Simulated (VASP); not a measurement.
Here is a VASP 6.6.1 calculation.

File INCAR:

```
SYSTEM = MnF2
PREC = Accurate
ENCUT = 520
EDIFF = 1E-7
ISMEAR = 0
SIGMA = 0.1
LREAL = .False.
LASPH = .True.
NELM = 80
ALGO = Normal
ISIF = 2
LWAVE = .False.
LCHARG = .False.
GGA = PE
NBANDS = 36
```

The input KPOINTS:

```
regular mesh
0
Gamma
  8 8 14
  0 0 0
```

The input POSCAR:

```
MnF2
1.0
    4.8789824191      0.0000000000      0.0000000000
    0.0000000000      4.8789824191      0.0000000000
    0.0000000000      0.0000000000      2.7058293687
Mn F
2 4
Direct
    0.0000000000      0.0000000000      0.0000000000
    0.5000000000      0.5000000000      0.5000000000
    0.2877468823      0.2877468823      0.0000000000
    0.2122531177      0.7877468823      0.5000000000
    0.7122531177      0.7122531177      0.0000000000
    0.7877468823      0.2122531177      0.5000000000
```

Potentials or basis: VASP PAW PBE potentials, release 64 (Mn_pv, F).

Command:

```sh
$ cat potpaw_PBE.64/Mn_pv/POTCAR potpaw_PBE.64/F/POTCAR > POTCAR
$ mpirun -np 1 vasp_std > vasp.out
```

(1) Predict the pressure.

(2) What does it give for the largest force?

(3) Estimate the band gap on the k mesh.

## Answers

(1) 0.5 GPa.

(2) 0.027 eV/Å.

(3) zero (bands 27 and 28 overlap by 0.73 eV).

Caveat: the run has no spin polarisation; semilocal functionals often make such compounds metallic where correlation or magnetic order opens a gap, which also shifts bond lengths.

Time and hardware: the PBE single point behind this (6 atoms in its input) took 1.7 min of wall time on one MPI rank of Intel Xeon Platinum 8488C (Sapphire Rapids). The host was shared with other jobs, which can slow a run.
